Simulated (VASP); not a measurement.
# TiO2 (C2/c) in VASP: notebook

Runs on TiO2. Level: PBEsol+D3(BJ). Tasks: single point.

Everything below comes from runs of VASP 6.6.1. Logs are shortened: lines on timing, memory, paths and dates and some standing lists are left out, and cuts for length are marked.

### Step 1. The cell of the first run

Symmetry: C2/c, No. 15, monoclinic system. The conventional cell has a = 5.264 Å, b = 5.265 Å, c = 5.322 Å, α = 90.00°, β = 118.77°, γ = 90.00°. Ti (site symmetry 2) has 6 O at 1.88 to 1.95 Å within 2.5 Å. Within 2.5 Å of O (site symmetry 1) lie 3 Ti at 1.88 to 1.95 Å and 2 O at 2.43 Å.

### Step 2. Single point, PBEsol+D3(BJ)

Input file INCAR:

```
SYSTEM = TiO2
ALGO = Normal
EDIFF = 1E-6
ENCUT = 520
GGA = PS
ISIF = 2
ISMEAR = 0
IVDW = 12
LASPH = .TRUE.
LCHARG = .TRUE.
LELF = .TRUE.
LREAL = .FALSE.
LVHAR = .TRUE.
LWAVE = .FALSE.
NBANDS = 33
NELM = 80
PREC = Accurate
SIGMA = 0.01
```

Input file KPOINTS:

```
k-points
0
G
  6 6 4
  0 0 0
```

Input file POSCAR:

```
TiO2
1.0
    2.6318584318     -2.6324624094      0.0000000000
    2.6318584318      2.6324624094      0.0000000000
   -2.5613428241      0.0000000000      4.6651555496
Ti O
2 4
Direct
    0.1341100000      0.8658900000      0.2500000000
    0.8658900000      0.1341100000      0.7500000000
    0.3312210000      0.0887550000      0.6671490000
    0.6687790000      0.9112450000      0.3328510000
    0.9112450000      0.6687790000      0.8328510000
    0.0887550000      0.3312210000      0.1671490000
```

Potentials or basis: VASP PAW PBE potentials, release 64 (Ti_sv, O).

Started as:

```
cat potpaw_PBE.64/Ti_sv/POTCAR potpaw_PBE.64/O/POTCAR > POTCAR
mpirun -np 1 vasp_std > vasp.out
```

OUTCAR:

```text
SYSTEM = TiO2
   EDIFF = 1E-6
   ENCUT = 520
   GGA = PS
   ISIF = 2
   ISMEAR = 0
   IVDW = 12
   LASPH = .TRUE.
   LREAL = .FALSE.
   NELM = 80
   PREC = Accurate
 IVDW          = 12

 ion  position               nearest neighbor table
   1  0.134  0.866  0.250-   4 1.88   6 1.88   6 1.92   4 1.92   3 1.95   5 1.95
   2  0.866  0.134  0.750-   5 1.88   3 1.88   5 1.92   3 1.92   6 1.95   4 1.95
   3  0.331  0.089  0.667-   2 1.88   2 1.92   1 1.95
   4  0.669  0.911  0.333-   1 1.88   1 1.92   2 1.95
   5  0.911  0.669  0.833-   2 1.88   2 1.92   1 1.95
   6  0.089  0.331  0.167-   1 1.88   1 1.92   2 1.95

  LATTYP: Found a base centered monoclinic cell.
 ALAT       =     5.2637168636
 B/A-ratio  =     1.0002294871
 C/A-ratio  =     1.0110809974
 COS(beta)  =    -0.4812705001

  Lattice vectors:

 A1 = (   2.6318584318,  -2.6324624094,   0.0000000000)
 A2 = (   2.6318584318,   2.6324624094,   0.0000000000)
 A3 = (  -2.5613428241,   0.0000000000,   4.6651555496)

Analysis of symmetry for initial positions (statically):
=====================================================================
 Subroutine PRICEL returns:
 Original cell was already a primitive cell.

 Routine SETGRP: Setting up the symmetry group for a
 base centered monoclinic supercell.

 Subroutine GETGRP returns: Found  4 space group operations
 (whereof  2 operations were pure point group operations)
 out of a pool of  4 trial point group operations.

The static configuration has the point symmetry S_2 .
 The point group associated with its full space group is C_2h.

Analysis of symmetry for dynamics (positions and initial velocities):
=====================================================================
 Subroutine PRICEL returns:
 Original cell was already a primitive cell.

 Routine SETGRP: Setting up the symmetry group for a
 base centered monoclinic supercell.

 Subroutine GETGRP returns: Found  4 space group operations
 (whereof  2 operations were pure point group operations)
 out of a pool of  4 trial point group operations.

The dynamic configuration has the point symmetry S_2 .
 The point group associated with its full space group is C_2h.

 Subroutine INISYM returns: Found  4 space group operations
 (whereof  2 operations are pure point group operations),
 and found     1 'primitive' translations

----------------------------------------------------------------------------------------

                                     Primitive cell

  volume of cell :      64.6429

  direct lattice vectors                    reciprocal lattice vectors
     2.631858432 -2.632462409  0.000000000     0.189979823 -0.189936235  0.104305945
     2.631858432  2.632462409  0.000000000     0.189979823  0.189936235  0.104305945
    -2.561342824  0.000000000  4.665155550     0.000000000  0.000000000  0.214355125

  length of vectors
     3.722436990  3.722436990  5.322044096     0.288180216  0.288180216  0.214355125

  position of ions in fractional coordinates (direct lattice)
     0.134110000  0.865890000  0.250000000
     0.865890000  0.134110000  0.750000000
     0.331221000  0.088755000  0.667149000
     0.668779000  0.911245000  0.332851000
     0.911245000  0.668779000  0.832851000
     0.088755000  0.331221000  0.167149000

  ion indices of the primitive-cell ions
   primitive index   ion index
                 1           1
                 2           2
                 3           3
                 4           4
                 5           5
                 6           6

----------------------------------------------------------------------------------------

 KPOINTS: k-points

Automatic generation of k-mesh.
 Grid dimensions read from file:
 generate k-points for:    6    6    4

 Generating k-lattice:

  Cartesian coordinates                     Fractional coordinates (reciprocal lattice)
     0.031663304 -0.031656039  0.017384324     0.166666667  0.000000000  0.000000000
     0.031663304  0.031656039  0.017384324     0.000000000  0.166666667  0.000000000
     0.000000000  0.000000000  0.053588781     0.000000000  0.000000000  0.250000000

  Length of vectors
     0.048030036  0.048030036  0.053588781

  Shift w.r.t. Gamma in fractional coordinates (k-lattice)
     0.000000000  0.000000000  0.000000000

 Subroutine IBZKPT returns following result:
 ===========================================

 Found     47 irreducible k-points:

 Following reciprocal coordinates:
            Coordinates               Weight
  0.000000  0.000000  0.000000      1.000000
  0.166667  0.000000  0.000000      4.000000
  0.333333  0.000000  0.000000      4.000000
  0.500000  0.000000  0.000000      2.000000
  0.166667  0.166667  0.000000      2.000000
  0.333333  0.166667  0.000000      4.000000
[... 16 lines left out ...]
 -0.333333  0.166667  0.250000      4.000000
 -0.166667  0.166667  0.250000      4.000000
 [... further k-points ...]
   k-points           NKPTS =     47   k-points in BZ     NKDIM =     47   number of bands    NBANDS=     33
   number of dos      NEDOS =    301   number of ions     NIONS =      6
   total plane-waves  NPLWV =  31360
   dimension x,y,z NGX =    28 NGY =   28 NGZ =   40
   dimension x,y,z NGXF=    56 NGYF=   56 NGZF=   80
   ions per type =               2   4
   NGX,Y,Z   is equivalent  to a cutoff of  12.50, 12.50, 12.49 a.u.
   NGXF,Y,Z  is equivalent  to a cutoff of  25.01, 25.01, 24.99 a.u.
 SYSTEM =  TiO2
   PREC   = accura    normal or accurate (medium, high low for compatibility)
   ISTART =      0    job   : 0-new  1-cont  2-samecut
   ICHARG =      2    charge: 1-file 2-atom 10-const
   ISPIN  =      1    spin polarized calculation?
   LNONCOLLINEAR =      F non collinear calculations
   LSORBIT =      F    spin-orbit coupling
   LASPH  =      T    aspherical Exc in radial PAW
   ENCUT  =  520.0 eV  38.22 Ry    6.18 a.u.   6.92  6.92  9.90*2*pi/ulx,y,z
   NELM   =     80;   NELMIN=  2; NELMDL= -5     # of ELM steps
   EDIFF  = 0.1E-05   stopping-criterion for ELM
   LREAL  =      F    real-space projection
   EDIFFG = 0.1E-04   stopping-criterion for IOM
   NSW    =      0    number of steps for IOM
   IBRION =     -1    ionic relax: 0-MD 1-quasi-New 2-CG
   NFREE  =      0    steps in history (QN), initial steepest desc. (CG)
   ISIF   =      2    stress and relaxation
   ISYM   =      2    0-nonsym 1-usesym 2-fastsym
   POTIM  = 0.5000    time-step for ionic-motion
   TEBEG  =    0.0;   TEEND  =   0.0 temperature during run
   PSTRESS=    0.0 pullay stress
   NELECT =      48.0000    total number of electrons
   NUPDOWN=      -1.0000    fix difference up-down
   EMIN   =  10.00;   EMAX   =-10.00  energy-range for DOS
   EFERMI =   0.00;   METHOD = LEGACY
   ISMEAR =     0;   SIGMA  =   0.01  broadening in eV -4-tet -1-fermi 0-gaus
   EFERMI_NEDOS =   21; number of points for ismear=-14 and -15
   IALGO  =     38    algorithm
   IMIX   =      4    mixing-type and parameters
     AMIX     =   0.40;   BMIX     =  1.00
     AMIX_MAG =   1.60;   BMIX_MAG =  1.00
  volume/ion in A,a.u.               =      10.77        72.71
  Fermi-wavevector in a.u.,A,eV,Ry     =   1.482455  2.801434 29.901170  2.197674
  Thomas-Fermi vector in A             =   2.596239
   LORBIT       =      0    0 simple, 1 ext, 2 COOP (PROOUT), +10 PAW based schemes
   GGA     = PS    functional components
   LHFCALC =     F    Hartree Fock is set to
   AEXX    =    0.0000 exact exchange contribution
   IVDW    =    12    specifies the selected vdW correction
   LEPSILON=     F    determine dielectric tensor
   LRPA    =     F    only Hartree local field effects (RPA)
 non-spin polarized calculation
 Gauss-broadening in eV      SIGMA  =   0.01
  energy-cutoff  :      520.00
  volume of cell :       64.64
 maximum number of plane-waves:      1764
   NGX = 13   NGY = 13   NGZ = 19

 number of electron      48.0000002 magnetization

 Free energy of the ion-electron system (eV)
  ---------------------------------------------------
  ext. energy  EPLUGINS =         0.00000000
  ---------------------------------------------------
  free energy    TOTEN  =       -56.08587737 eV

  energy without entropy =      -56.08587737  energy(sigma->0) =      -56.08587737

 E-fermi :   3.8439     XC(G=0): -11.2961

 val. band max:        3.7448888495   @ k =   0.5000   0.5000   0.0000
 cond. band min:       5.9289647668   @ k =   0.0000   0.0000   0.0000
 fundamental gap:      2.1840759173
 Fermi energy:         3.8438678117

 k-point     1 :       0.0000    0.0000    0.0000
  band No.  band energies     occupation
      1     -52.1548      2.00000
      2     -52.0741      2.00000
      3     -28.8341      2.00000
      4     -28.5309      2.00000
      5     -28.5306      2.00000
      6     -28.4433      2.00000
[... 25 lines left out ...]
     32       9.5551      0.00000
     33       9.6005      0.00000

 k-point     2 :       0.1667    0.0000    0.0000
  band No.  band energies     occupation
      1     -52.1498      2.00000
      2     -52.0776      2.00000
      3     -28.8219      2.00000
      4     -28.5740      2.00000
      5     -28.5344      2.00000
      6     -28.4596      2.00000
[... 25 lines left out ...]
     32       9.8279      0.00000
     33      10.2110      0.00000
[... 754 lines left out ...]
     32      10.8278      0.00000
     33      11.1167      0.00000

 k-point    24 :      -0.1667    0.1667    0.2500
  band No.  band energies     occupation
      1     -52.1378      2.00000
      2     -52.0882      2.00000
      3     -28.7745      2.00000
      4     -28.6127      2.00000
      5     -28.5654      2.00000
      6     -28.4692      2.00000
[... 25 lines left out ...]
     32      10.3904      0.00000
     33      10.6155      0.00000

 [... further k-points ...]

------------------------ aborting loop because EDIFF is reached ----------------------------------------

 Edisp (eV)   -1.23855

 E8    (eV) :    -0.7769

  FORCE on cell =-STRESS in cart. coord.  units (eV):
  Direction    XX          YY          ZZ          XY          YZ          ZX
  --------------------------------------------------------------------------------------
  -------------------------------------------------------------------------------------
  Total       3.55369     3.52142     4.03635     0.00000     0.00000     0.17292
  in kB      88.07849    87.27846   100.04110     0.00000     0.00000     4.28589
  external pressure =       91.80 kB  Pullay stress =        0.00 kB

 VOLUME and BASIS-vectors are now :
 -----------------------------------------------------------------------------
  energy-cutoff  :      520.00
  volume of cell :       64.64
      direct lattice vectors                 reciprocal lattice vectors
     2.631858432 -2.632462409  0.000000000     0.189979823 -0.189936235  0.104305945
     2.631858432  2.632462409  0.000000000     0.189979823  0.189936235  0.104305945
    -2.561342824  0.000000000  4.665155550     0.000000000  0.000000000  0.214355125

 POSITION                                       TOTAL-FORCE (eV/Angst)
 -----------------------------------------------------------------------------------
      1.99152      1.92638      1.16629        -0.000000      0.166357      0.000000
      0.71085     -1.92638      3.49887        -0.000000     -0.166357      0.000000
     -0.60348     -0.63828      3.11235        -0.065832      0.057012      0.290813
      3.30585      0.63828      1.55280         0.065832     -0.057012     -0.290813
      2.02518     -0.63828      3.88538         0.065832      0.057012     -0.290813
      0.67719      0.63828      0.77978        -0.065832     -0.057012      0.290813
 -----------------------------------------------------------------------------------
    total drift:                               -0.000000      0.000000     -0.000000

  FREE ENERGIE OF THE ION-ELECTRON SYSTEM (eV)
  ---------------------------------------------------
  free  energy   TOTEN  =       -57.3244277506 eV

  energy  without entropy=      -57.3244277506  energy(sigma->0) =      -57.32442775
```

Run time: 2.3 min. Hardware: 1 thread of AMD EPYC 7R43 (Zen 3), shared host; peak memory 0.19 GiB.

Results:

- Free energy: -57.3244 eV
- Pressure: 9.2 GPa
- Largest force: 0.304 eV/Å
- Band gap on the k mesh: 2.18 eV (least direct gap 2.51 eV)
- Dispersion energy per atom: -0.206 eV

Forces in eV/Å, atoms in the order of the input:
```
Ti   0.000  0.166  0.000
Ti   0.000 -0.166  0.000
O   -0.066  0.057  0.291
O    0.066 -0.057 -0.291
O    0.066  0.057 -0.291
O   -0.066 -0.057  0.291
```

Levels at points of the mesh, in eV from the valence-band top:
```csv
k point,band 20,band 21,band 22,band 23,band 24,band 25,band 26,band 27,band 28,band 29
"(0.00, 0.00, 0.00)",-0.78,-0.69,-0.67,-0.52,-0.51,2.18,3.05,4.25,4.26,4.29
"(0.50, 0.00, 0.00)",-2.12,-2.07,-1.05,-0.76,-0.61,3.53,3.72,3.76,4.05,4.57
"(0.50, 0.50, 0.00)",-2.63,-2.36,-2.01,-0.01,0.00,3.58,3.62,3.93,4.31,5.24
"(0.00, 0.00, 0.50)",-1.38,-1.25,-1.25,-0.09,-0.09,2.60,2.60,4.06,4.06,4.51
"(0.50, 0.00, 0.50)",-2.08,-2.00,-1.03,-0.76,-0.62,3.36,3.86,3.87,3.90,4.66
"(0.50, 0.50, 0.50)",-2.78,-2.18,-2.18,-0.02,-0.02,3.61,3.61,4.13,4.13,5.27
```

Caveat: three body term missing; the cell stands under pressure; the PAW data sets were made with another functional, which shifts forces and pressure a little.

### Step 3. Single point, PBEsol+D3(BJ)

This run uses another cell than the first one, of 11.09 Å³/atom.

Input file INCAR:

```
PREC = Accurate
ENCUT = 520
EDIFF = 1E-6
ISMEAR = 0
SIGMA = 0.01
LREAL = False
LASPH = True
NELM = 60
ALGO = Normal
ISIF = 2
LWAVE = False
LCHARG = False
GGA = PS
IVDW = 12
NBANDS = 33
```

Input file KPOINTS:

```
Automatic mesh
0
Gamma
  6 6 4
```

Changes to POSCAR since step 2:

```diff
@@ -2,5 +2,5 @@
 1.0
-    2.6318584318     -2.6324624094      0.0000000000
-    2.6318584318      2.6324624094      0.0000000000
-   -2.5613428241      0.0000000000      4.6651555496
+    2.6570452103     -2.6576549680      0.0000000000
+    2.6570452103      2.6576549680      0.0000000000
+   -2.5858547711      0.0000000000      4.7098008992
 Ti O
```

Potentials or basis: VASP PAW PBE potentials, release 64 (Ti_sv, O).

Started as:

```
cat potpaw_PBE.64/Ti_sv/POTCAR potpaw_PBE.64/O/POTCAR > POTCAR
mpirun -np 1 vasp_std > vasp.out
```

Run time: 2.3 min. Hardware: 1 thread of AMD EPYC 7R43 (Zen 3), shared host; peak memory 0.18 GiB.

The run converged. Its results:

- Free energy: -57.3917 eV
- Pressure: 2.0 GPa
- Largest force: 0.129 eV/Å
- Band gap on the k mesh: 2.13 eV (least direct gap 2.46 eV)
- Dispersion energy per atom: -0.201 eV

Forces on the atoms (eV/Å):
```
Ti   0.000  0.129  0.000
Ti   0.000 -0.129  0.000
O   -0.039  0.023  0.105
O    0.039 -0.023 -0.105
O    0.039  0.023 -0.105
O   -0.039 -0.023  0.105
```

Stress tensor (GPa, compression positive):
```
1.78 0.00 0.13
0.00 1.72 0.00
0.13 0.00 2.60
```

Levels at points of the mesh, in eV from the valence-band top:
| k point | band 22 | band 23 | band 24 | band 25 | band 26 | band 27 |
| --- | --- | --- | --- | --- | --- | --- |
| (0.00, 0.00, 0.00) | -0.69 | -0.49 | -0.48 | 2.13 | 2.94 | 4.09 |
| (0.50, 0.00, 0.00) | -1.00 | -0.80 | -0.62 | 3.40 | 3.58 | 3.62 |
| (0.50, 0.50, 0.00) | -1.96 | -0.01 | 0.00 | 3.44 | 3.48 | 3.78 |
| (0.00, 0.00, 0.50) | -1.25 | -0.10 | -0.10 | 2.52 | 2.52 | 3.90 |
| (0.50, 0.00, 0.50) | -0.98 | -0.80 | -0.62 | 3.25 | 3.71 | 3.72 |
| (0.50, 0.50, 0.50) | -2.13 | -0.02 | -0.02 | 3.47 | 3.47 | 3.97 |

Caveat: three body term missing; the PAW data sets were made with another functional, which shifts forces and pressure a little. A k mesh can miss the band edges.

### Step 4. Single point, PBEsol+D3(BJ)

This run uses another cell than the first one, of 11.40 Å³/atom.

Changes to INCAR since step 3:

```diff
@@ -11,5 +11,7 @@
 LWAVE = False
-LCHARG = False
+LCHARG = True
 GGA = PS
 IVDW = 12
+LELF = True
+LVHAR = True
 NBANDS = 33
```

KPOINTS is that of step 3.

Changes to POSCAR since step 3:

```diff
@@ -2,5 +2,5 @@
 1.0
-    2.6570452103     -2.6576549680      0.0000000000
-    2.6570452103      2.6576549680      0.0000000000
-   -2.5858547711      0.0000000000      4.7098008992
+    2.6817633294     -2.6823787596      0.0000000000
+    2.6817633294      2.6823787596      0.0000000000
+   -2.6099106155      0.0000000000      4.7536155166
 Ti O
```

Started as:

```
cat potpaw_PBE.64/Ti_sv/POTCAR potpaw_PBE.64/O/POTCAR > POTCAR
mpirun -np 1 vasp_std > vasp.out
```

Run time: 2.6 min. Hardware: 1 thread of AMD EPYC 7R43 (Zen 3), shared host; peak memory 0.2 GiB.

It converged, with:

```
Free energy                : -57.3811 eV
Pressure                   : -4.1 GPa
Largest force              : 0.094 eV/Å
Band gap on the k mesh     : 2.07 eV (least direct gap 2.40 eV)
Dispersion energy per atom : -0.195 eV
```

Forces on the atoms (eV/Å):
```
Ti   0.000  0.094  0.000
Ti   0.000 -0.094  0.000
O   -0.015 -0.008 -0.063
O    0.015  0.008  0.063
O    0.015 -0.008  0.063
O   -0.015  0.008 -0.063
```

Stress tensor (GPa, compression positive):
```
-4.29  0.00 -0.13
 0.00 -4.34  0.00
-0.13  0.00 -3.79
```

Levels at points of the mesh, in eV from the valence-band top:
| k point | band 21 | band 22 | band 23 | band 24 | band 25 | band 26 | band 27 | band 28 |
| --- | --- | --- | --- | --- | --- | --- | --- | --- |
| (0.00, 0.00, 0.00) | -0.75 | -0.71 | -0.46 | -0.46 | 2.07 | 2.84 | 3.93 | 3.94 |
| (0.50, 0.00, 0.00) | -1.94 | -0.95 | -0.84 | -0.62 | 3.28 | 3.45 | 3.48 | 3.74 |
| (0.50, 0.50, 0.00) | -2.24 | -1.92 | -0.01 | 0.00 | 3.31 | 3.35 | 3.63 | 3.99 |
| (0.00, 0.00, 0.50) | -1.25 | -1.25 | -0.11 | -0.11 | 2.44 | 2.44 | 3.75 | 3.75 |
| (0.50, 0.00, 0.50) | -1.91 | -0.94 | -0.84 | -0.62 | 3.13 | 3.57 | 3.58 | 3.62 |
| (0.50, 0.50, 0.50) | -2.08 | -2.08 | -0.02 | -0.02 | 3.34 | 3.34 | 3.82 | 3.82 |

Caveat: three body term missing; the cell stands under tension; the PAW data sets were made with another functional, which shifts forces and pressure a little. A k mesh can miss the band edges.

### Step 5. The runs side by side

```tsv
cell	gap on the mesh (eV)	pressure (GPa)	largest force (eV/Å)
a = 3.722, b = 3.722, c = 5.322 Å, angles 109.9, 109.9, 90.0°, 6 atoms	2.18	9.2	0.30
a = 3.758, b = 3.758, c = 5.373 Å, angles 109.9, 109.9, 90.0°, 6 atoms	2.13	2.0	0.13
a = 3.793, b = 3.793, c = 5.423 Å, angles 109.9, 109.9, 90.0°, 6 atoms	2.07	-4.1	0.09
```

Alike in all rows: task single point; level PBEsol+D3(BJ); potentials or basis VASP PAW PBE potentials, release 64 (Ti_sv, O); no spin polarisation; k mesh 6 × 6 × 4; cutoff (eV) 520; smearing gaussian 0.01 eV.

Caveats: three body term missing; the PAW data sets were made with another functional, which shifts forces and pressure a little; the cell stands under pressure (at least some runs); the cell stands under tension (at least some runs).

Absolute energies hang on the potentials; compare differences alone.
